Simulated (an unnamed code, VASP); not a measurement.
One calculation of Li2Zn3S, two programs

```
CELL_PARAMETERS angstrom
4.82729 0.00000 0.00000
-2.41364 4.18055 0.00000
0.00000 0.00000 5.34152
ATOMIC_POSITIONS crystal
Li 0.33333 0.66667 0.00000
Li 0.66667 0.33333 0.00000
Zn 0.50000 0.00000 0.50000
Zn 0.50000 0.50000 0.50000
Zn 0.00000 0.50000 0.50000
S 0.00000 0.00000 0.00000
```

Change from the starting cell: species swapped into the LaAl2Ag3 type (P6/mmm, No. 191).

Alike in both runs: functional PBE; k mesh 6 × 6 × 4; occupations gaussian, width 0.1 eV; no spin polarisation.

The unnamed code relaxed the structure, and its values are those at the end. VASP's run is a single point on that final structure, the one shown.

|  | VASP | unnamed code |
| --- | --- | --- |
| version | VASP 6.6.1 | unnamed code |
| potentials or method | VASP PAW PBE potentials, release 64 (Li_sv, Zn, S) | scalar-relativistic, plane waves, PAW |
| plane-wave cutoff (eV) | 750 | 420 |
| valence electrons in the cell | 48 | 48 |

|  | VASP | unnamed code | unnamed code less VASP |
| --- | --- | --- | --- |
| gap on the k mesh at the Fermi level (eV) | none | none | - |
| pressure (GPa) | 0.1 | 0.0 | -0.11 |

A gap of «none» marks a metal or a gap that the smearing closes. The functional is the same, so the differences come from potentials, cutoffs and numerics.

Cost of the runs:

|  | unnamed code | VASP |
| --- | --- | --- |
| wall time | 46 s | not given |
| run on | 1 thread | 1 core |
| processor | Arm Neoverse V2 | Intel Xeon 6975P-C (Granite Rapids) |
| launch command | `dft run input.yaml --threads 1 --pin off --max-ram 2048MiB --backend cpu --events-out ev --progress --plain --runs-dir out` | `mpirun -np 1 vasp_std > vasp.out` |

Each time is that of a single run on a host shared with other jobs, which can slow it. The unnamed code's time covers its whole relaxation, of 12 steps. The unnamed code was a development build.
